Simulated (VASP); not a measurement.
# MgSi10N16 (a cell with a defect) in VASP: notebook, part 2 of 2

VASP 6.6.1. Earlier steps stand in the parts before.

### Step 3. Relaxation of the atoms, PBE

INCAR

```
SYSTEM = MgSi10N16
ALGO = Normal
EDIFF = 1E-7
EDIFFG = -0.02
ENCUT = 520
GGA = PE
GGA_COMPAT = .False.
IBRION = 2
ISIF = 2
ISMEAR = -1
LASPH = .True.
LCHARG = .False.
LREAL = .False.
LWAVE = .False.
NELECT = 126.0
NELM = 120
NELMIN = 4
NSW = 90
PREC = Accurate
SIGMA = 0.01
```

KPOINTS

```
k-points
0
Gamma
  1 1 1
  0 0 0
```

POSCAR

```
MgSi10N16
1.0
    7.6633883300      0.0000000000      0.0000000000
   -3.8316941700      6.6366889800      0.0000000000
    0.0000000000      0.0000000000      5.8522780000
Si Mg N
10 1 16
Direct
    0.2110488900      0.8408227200      0.3812000000
    0.8252791500      0.5895417700      0.1243032100
    0.1900926000      0.4257815800      0.3759660500
    0.5754911800      0.7330761800      0.3738980100
    0.7795286000      0.1632849200      0.1243353000
    0.2310993400      0.8249884700      0.8750000000
    0.8105927400      0.5786205500      0.6243167400
    0.1750115300      0.4061108600      0.8750000000
    0.5754902600      0.7330916000      0.8747696700
    0.7675653600      0.1671039100      0.6243391000
    0.4061360000      0.2310820000     -0.3750000000
    0.3245119700      0.6895359600      0.3743199100
    0.6666666700      0.3333333300      0.1250000000
    0.9552157000      0.6564159900      0.3772527300
    0.2991803500      0.9691753800      0.1250000000
    0.7012238000      0.7303082800      0.1243356400
    0.3300049700      0.2991803500      0.3750000000
    0.0500986400      0.3110428900      0.1243681300
    0.7015909800      0.0235415300      0.3744990200
    0.3245083100      0.6895388700      0.8743174900
    0.6666666700      0.3333333300      0.6250000000
    0.9552233500      0.6564330200      0.8713674000
    0.2991803500      0.9691753800      0.6250000000
    0.6918379800      0.7235311800      0.6243372600
    0.3300049700      0.2991803500      0.8750000000
    0.0450318600      0.3215781000      0.6243687000
    0.7015632600      0.0235410100      0.8741844100
```

Potentials or basis: VASP PAW PBE potentials, release 64 (Si, Mg, N).

Run with:

```console
$ cat potpaw_PBE.64/Si/POTCAR potpaw_PBE.64/Mg/POTCAR potpaw_PBE.64/N/POTCAR > POTCAR
$ mpirun -np 1 vasp_gam > vasp.out
```

OUTCAR:

```text
SYSTEM = MgSi10N16
   EDIFF = 1E-7
   EDIFFG = -0.02
   ENCUT = 520
   GGA = PE
   IBRION = 2
   ISIF = 2
   ISMEAR = -1
   LASPH = .True.
   LREAL = .False.
   NELECT = 126.0
   NELM = 120
   NELMIN = 4
   NSW = 90
   PREC = Accurate

 ion  position               nearest neighbor table
   1  0.211  0.841  0.381-  23 1.67  15 1.73  14 1.75  12 1.76   6 2.90  11 2.96   6 2.97   2 3.00
                             7 3.05   3 3.10
   2  0.825  0.590  0.124-  22 1.71  14 1.71  13 1.72  16 1.76   7 2.93   7 2.93   1 3.00   9 3.02
                             4 3.02   6 3.07   5 3.11
   3  0.190  0.426  0.376-  12 1.75  26 1.76  17 1.77  18 1.77   4 2.70   8 2.92   8 2.93  11 3.09
                             1 3.10   5 3.13
   4  0.575  0.733  0.374-  24 1.74  16 1.76  12 1.78  19 1.93   3 2.70   9 2.92   9 2.93   7 2.99
                             2 3.02
   5  0.780  0.163  0.124-  27 1.73  19 1.73  18 1.80  13 1.89  10 2.93  10 2.93   8 3.02   2 3.11
                             3 3.13
   6  0.231  0.825  0.875-  20 1.53  15 1.75  23 1.75  22 1.85   1 2.90   1 2.97   8 3.02   9 3.05
                             2 3.07  11 3.07
   7  0.811  0.579  0.624-  21 1.64  22 1.74  14 1.74  24 1.75  11 2.91   2 2.93   2 2.93   4 2.99
                             9 2.99  10 3.00   1 3.05
   8  0.175  0.406  0.875-  18 1.70  26 1.71  25 1.75  20 1.88   9 2.83   3 2.92   3 2.93   6 3.02
                             5 3.02  11 3.07  10 3.09
   9  0.575  0.733  0.875-  24 1.74  16 1.76  20 1.78  27 1.93   8 2.83   4 2.92   4 2.93   7 2.99
[... 7 lines left out ...]
  14  0.955  0.656  0.377-   2 1.71   7 1.74   1 1.75
  15  0.299  0.969  0.125-   1 1.73   6 1.75
  16  0.701  0.730  0.124-   4 1.76   9 1.76   2 1.76
  17  0.330  0.299  0.375-  11 1.75   3 1.77
  18  0.050  0.311  0.124-   8 1.70   3 1.77   5 1.80
  19  0.702  0.024  0.374-   5 1.73  10 1.75   4 1.93
  20  0.325  0.690  0.874-   6 1.53   9 1.78   8 1.88
  21  0.667  0.333  0.625-   7 1.64  11 1.74  10 1.79
  22  0.955  0.656  0.871-   2 1.71   7 1.74   6 1.85
  23  0.299  0.969  0.625-   1 1.67  11 1.75   6 1.75
  24  0.692  0.724  0.624-   4 1.74   9 1.74   7 1.75
  25  0.330  0.299  0.875-   8 1.75  11 1.75
  26  0.045  0.322  0.624-   8 1.71   3 1.76  10 1.85
  27  0.702  0.024  0.874-   5 1.73  10 1.75   9 1.93

  LATTYP: Found a hexagonal cell.
[... 207 lines left out ...]
  ---------------------------------------------------
  free energy    TOTEN  =      -170.02902832 eV

  energy without entropy =     -170.02162834  energy(sigma->0) =     -170.02532833

------------------------ aborting loop because EDIFF is reached ----------------------------------------

  FORCE on cell =-STRESS in cart. coord.  units (eV):
  Direction    XX          YY          ZZ          XY          YZ          ZX
  --------------------------------------------------------------------------------------
  -------------------------------------------------------------------------------------
  Total       56.6367544     40.6409290     66.7527670     -3.6655672      0.7517783      0.2162323
  in kB      304.8678958    218.7645576    359.3210067    -19.7312466      4.0467194      1.1639488
  external PRESSURE =     294.3178200 kB  Pullay stress =       0.0000000 kB
[... 164 lines left out ...]
  FREE ENERGIE OF THE ION-ELECTRON SYSTEM (eV)
  ---------------------------------------------------
  free  energy   TOTEN  =      -174.7963094694 eV

  energy  without entropy=     -174.7962003469  energy(sigma->0) =     -174.79625491

[... ionic steps 4 to 87 ...]

--------------------------------------- Ionic step       88  -------------------------------------------

 number of electron     125.9999993 magnetization

------------------------ aborting loop because EDIFF is reached ----------------------------------------
[... 117 lines left out ...]
--------------------------------------- Ionic step       90  -------------------------------------------

 number of electron     125.9999993 magnetization

 Free energy of the ion-electron system (eV)
  ---------------------------------------------------
  ext. energy  EPLUGINS =         0.00000000
  ---------------------------------------------------
  free energy    TOTEN  =      -177.43786578 eV

  energy without entropy =     -177.43786575  energy(sigma->0) =     -177.43786576

 E-fermi :   6.0464     XC(G=0): -10.6121

 val. band max:        5.8769266979   @ k =   0.0000   0.0000   0.0000
 cond. band min:       6.2158250574   @ k =   0.0000   0.0000   0.0000
 fundamental gap:      0.3388983595
 Fermi energy:         6.0463874250

 k-point     1 :       0.0000    0.0000    0.0000
  band No.  band energies     occupation
      1     -12.4564      2.00000
      2     -11.2049      2.00000
      3     -10.6952      2.00000
      4     -10.5699      2.00000
      5     -10.3810      2.00000
      6      -9.8894      2.00000
[... 67 lines left out ...]
     74      11.6204      0.00000
     75      12.0241      0.00000
 [bands above 75 left out]

------------------------ aborting loop because EDIFF is reached ----------------------------------------

  FORCE on cell =-STRESS in cart. coord.  units (eV):
  Direction    XX          YY          ZZ          XY          YZ          ZX
  --------------------------------------------------------------------------------------
  -------------------------------------------------------------------------------------
  Total       49.4934768     42.7437206     56.0100851     -1.7582478      0.0196615     -0.0164355
  in kB      266.4166107    230.0835965    301.4946209     -9.4644073      0.1058353     -0.0884701
  external PRESSURE =     265.9982760 kB  Pullay stress =       0.0000000 kB
[... 42 lines left out ...]
  FREE ENERGIE OF THE ION-ELECTRON SYSTEM (eV)
  ---------------------------------------------------
  free  energy   TOTEN  =      -177.4378657765 eV

  energy  without entropy=     -177.4378657451  energy(sigma->0) =     -177.43786576

 reached required accuracy - stopping structural energy minimisation
```

OSZICAR:

```text
N       E                     dE             d eps       ncg     rms          rms(c)
[... 660 lines left out ...]
DAV:  12    -0.177358368469E+03    0.81145E-08   -0.33456E-07    92   0.132E-03
  48 F= -.17735837E+03 E0= -.17735837E+03  d E =-.152279E-01
       N       E                     dE             d eps       ncg     rms          rms(c)
DAV:   1    -0.177358985549E+03   -0.61707E-03   -0.72260E-01   154   0.337E+00    0.308E-01
DAV:   2    -0.177368787337E+03   -0.98018E-02   -0.13938E-01   196   0.655E-01    0.105E+00
DAV:   3    -0.177359302854E+03    0.94845E-02   -0.79479E-02   204   0.424E-01    0.111E-01
DAV:   4    -0.177359540821E+03   -0.23797E-03   -0.12672E-03   180   0.127E-01    0.684E-02
DAV:   5    -0.177359512017E+03    0.28803E-04   -0.40865E-04   188   0.641E-02    0.363E-02
DAV:   6    -0.177359505596E+03    0.64213E-05   -0
```

CONTCAR:

```text
MgSi10N16
   1.00000000000000
     7.6633883300000001    0.0000000000000000    0.0000000000000000
    -3.8316941700000000    6.6366889799999997    0.0000000000000000
     0.0000000000000000    0.0000000000000000    5.8522780000000001
  Si              Mg              N
    10     1    16
Direct
     0.2064430577749383    0.8303607467705986    0.3679315869071924
     0.8057753375981450    0.5685532741878071    0.1248886631086384
     0.1854241318504162    0.4150647358579754    0.3732856430553906
     0.5706780374132819    0.7227031367492545    0.3753597199922808
     0.7627245279018499    0.1566810194693584    0.1248475223645405
     0.2064499718890621    0.8304051301578977    0.8818831749416931
[... 19 lines left out ...]
     0.0455558986549041    0.3003581468237493    0.6248263785377105
     0.6969429451162372    0.0131457440906730    0.8750042242954926

  0.00000000E+00  0.00000000E+00  0.00000000E+00
  0.00000000E+00  0.00000000E+00  0.00000000E+00
  0.00000000E+00  0.00000000E+00  0.00000000E+00
  0.00000000E+00  0.00000000E+00  0.00000000E+00
  0.00000000E+00  0.00000000E+00  0.00000000E+00
  0.00000000E+00  0.00000000E+00  0.00000000E+00
[... 19 lines left out ...]
  0.00000000E+00  0.00000000E+00  0.00000000E+00
  0.00000000E+00  0.00000000E+00  0.00000000E+00
```

Wall time 34 min (1 thread of Intel Xeon 6975P-C (Granite Rapids), shared host); peak memory 0.44 GiB.

What came out:

| Property | Result |
| --- | --- |
| Free energy | -177.4379 eV |
| Energy gained by relaxing | 274.4 meV/atom |
| Ionic steps | 90 |
| Largest force after relaxing | 0.020 eV/Å |

Forces on the atoms (eV/Å):
```
Si  -0.003  0.005  0.000
Si   0.018  0.004 -0.002
Si  -0.009 -0.003  0.000
Si  -0.003  0.007  0.001
Si   0.005  0.001  0.000
Si  -0.001 -0.004 -0.019
Si   0.007 -0.005  0.000
Si  -0.014 -0.004  0.000
Si  -0.002  0.001 -0.001
Si  -0.004 -0.001  0.001
Mg  -0.006  0.007 -0.006
N    0.001  0.000  0.000
N    0.008  0.007  0.002
N    0.002 -0.002 -0.005
N    0.011 -0.004  0.012
N    0.009  0.005 -0.001
N    0.002 -0.008 -0.003
N    0.001  0.001  0.002
N    0.000  0.003  0.006
N    0.002 -0.001 -0.002
N   -0.008  0.001  0.001
N    0.000 -0.001  0.002
N    0.001 -0.002  0.009
N   -0.007 -0.003  0.002
N   -0.002 -0.006  0.006
N   -0.007 -0.001  0.003
N   -0.001  0.004 -0.006
```

The path:
```
step  energy change (eV)  largest force (eV/Å)  pressure (GPa)
   1              0.0000               11.2373           29.43
   4             -6.1466                3.0209           29.80
   7             -6.7546                1.4764           29.59
  10             -7.0037                0.6816           29.50
  13             -7.0486                0.4057           29.71
  16             -7.1043                0.4428           29.32
  19             -7.1203                0.2827           29.41
  22             -7.1400                0.3048           29.21
  25             -7.1509                0.2138           29.29
  28             -7.1684                0.1953           29.19
  31             -7.1818                0.2580           28.97
  34             -7.2022                0.2587           28.48
  37             -7.2257                0.3685           28.09
  40             -7.2553                0.2052           27.68
  43             -7.2767                0.3956           27.44
  46             -7.3100                0.2859           27.01
  49             -7.3305                0.3480           26.90
  52             -7.3594                0.1896           26.62
  55             -7.3702                0.2575           26.55
  58             -7.3851                0.1602           26.50
  61             -7.3905                0.2461           26.54
  64             -7.3978                0.0835           26.63
  67             -7.3998                0.1315           26.68
  70             -7.4034                0.1165           26.72
  73             -7.4053                0.0928           26.73
  76             -7.4072                0.0538           26.69
  79             -7.4077                0.0565           26.67
  82             -7.4083                0.0326           26.62
  85             -7.4085                0.0339           26.61
  88             -7.4088                0.0308           26.59
  90             -7.4088                0.0198           26.60
```

Final structure:
```yaml
crystal:
  lattice:
    - [7.66339, 0.00000, 0.00000]
    - [-3.83169, 6.63669, 0.00000]
    - [0.00000, 0.00000, 5.85228]
  atoms:
    - { symbol: Si, position: [0.20644, 0.83036, 0.36793] }
    - { symbol: Si, position: [0.80578, 0.56855, 0.12489] }
    - { symbol: Si, position: [0.18542, 0.41506, 0.37329] }
    - { symbol: Si, position: [0.57068, 0.72270, 0.37536] }
    - { symbol: Si, position: [0.76272, 0.15668, 0.12485] }
    - { symbol: Si, position: [0.20645, 0.83041, 0.88188] }
    - { symbol: Si, position: [0.82080, 0.57959, 0.62490] }
    - { symbol: Si, position: [0.18548, 0.41512, 0.87639] }
    - { symbol: Si, position: [0.57078, 0.72289, 0.87438] }
    - { symbol: Si, position: [0.77508, 0.15285, 0.62482] }
    - { symbol: Mg, position: [0.41263, 0.23428, 0.62504] }
    - { symbol: N, position: [0.31960, 0.67887, 0.37482] }
    - { symbol: N, position: [0.66964, 0.31572, 0.12478] }
    - { symbol: N, position: [0.95052, 0.64671, 0.37186] }
    - { symbol: N, position: [0.25200, 0.95135, 0.12488] }
    - { symbol: N, position: [0.68653, 0.71280, 0.12488] }
    - { symbol: N, position: [0.40897, 0.41856, 0.38658] }
    - { symbol: N, position: [0.04031, 0.31110, 0.12482] }
    - { symbol: N, position: [0.69689, 0.01315, 0.37467] }
    - { symbol: N, position: [0.31964, 0.67893, 0.87496] }
    - { symbol: N, position: [0.69975, 0.32513, 0.62487] }
    - { symbol: N, position: [0.95053, 0.64672, 0.87793] }
    - { symbol: N, position: [0.24533, 0.94281, 0.62486] }
    - { symbol: N, position: [0.69639, 0.71988, 0.62486] }
    - { symbol: N, position: [0.40900, 0.41861, 0.86318] }
    - { symbol: N, position: [0.04556, 0.30036, 0.62483] }
    - { symbol: N, position: [0.69694, 0.01315, 0.87500] }
```

Caveat: the k points lie up to 1.07 Å⁻¹ apart; the cell carries a net charge on a neutralising background, which shifts energy and pressure; the cell is charged against a uniform background, so pressure and absolute levels hang on convention.
